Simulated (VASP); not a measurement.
# KNbO3: single point with PBE

Crystal: KNbO3.

```xyz
5
Lattice="3.9960 -0.0100 -0.0100 -0.0100 3.9960 -0.0100 -0.0102 -0.0102 4.0630" Properties=species:S:1:pos:R:3 pbc="T T T"
K    -0.0002   -0.0002    0.0731
Nb    1.9879    1.9879    2.0215
O     1.9926    1.9926    0.1688
O     1.9925   -0.0105    2.1890
O    -0.0105    1.9925    2.1890
```

- Program: VASP 6.6.1
- Task: single point
- Functional: PBE
- Potentials or basis: VASP PAW PBE potentials, release 64 (K_sv, Nb_sv, O)
- Cutoff: 600 eV
- k mesh: 6 × 6 × 6
- Occupations: fermi-dirac, width 0.02 eV
- Spin: no spin polarisation
- Dipole correction: no
- Further INCAR settings: ALGO = Normal; EDIFF = 1e-06; NBANDS = 28

| Item | Value |
| --- | --- |
| Pressure | 3.0 GPa |
| Largest force | 0.185 eV/Å |
| Band gap on the k mesh | 1.57 eV (least direct gap 2.41 eV) |

Forces on the atoms (eV/Å):
```
K    0.001  0.001 -0.018
Nb   0.008  0.008  0.185
O   -0.009 -0.009 -0.126
O   -0.005  0.005 -0.020
O    0.005 -0.005 -0.020
```

Stress tensor (GPa, compression positive):
```
2.13 0.47 0.44
0.47 2.13 0.44
0.44 0.44 4.87
```

Levels at points of the mesh, in eV from the valence-band top:
```
           k point  band 18  band 19  band 20  band 21  band 22  band 23
(0.00, 0.00, 0.00)    -1.07    -0.87    -0.83     1.57     2.23     2.24
(0.50, 0.00, 0.00)    -1.59    -1.54    -1.18     2.32     4.12     4.25
(0.50, 0.50, 0.00)    -1.60    -1.59    -0.03     4.26     4.28     5.18
(0.00, 0.00, 0.50)    -1.58    -0.86    -0.83     1.68     4.23     4.23
(0.50, 0.00, 0.50)    -1.46    -1.45    -0.25     4.16     4.26     5.13
(0.50, 0.50, 0.50)    -0.22    -0.21     0.00     5.22     5.23     5.25
```

Wall time 3.2 min on 1 thread of Intel Xeon 8259CL, with other jobs on the host, peak memory 0.28 GiB.

Caveat: the cell stands under pressure. Expect the measured gap to be larger: semilocal functionals such as PBE lack the derivative discontinuity.
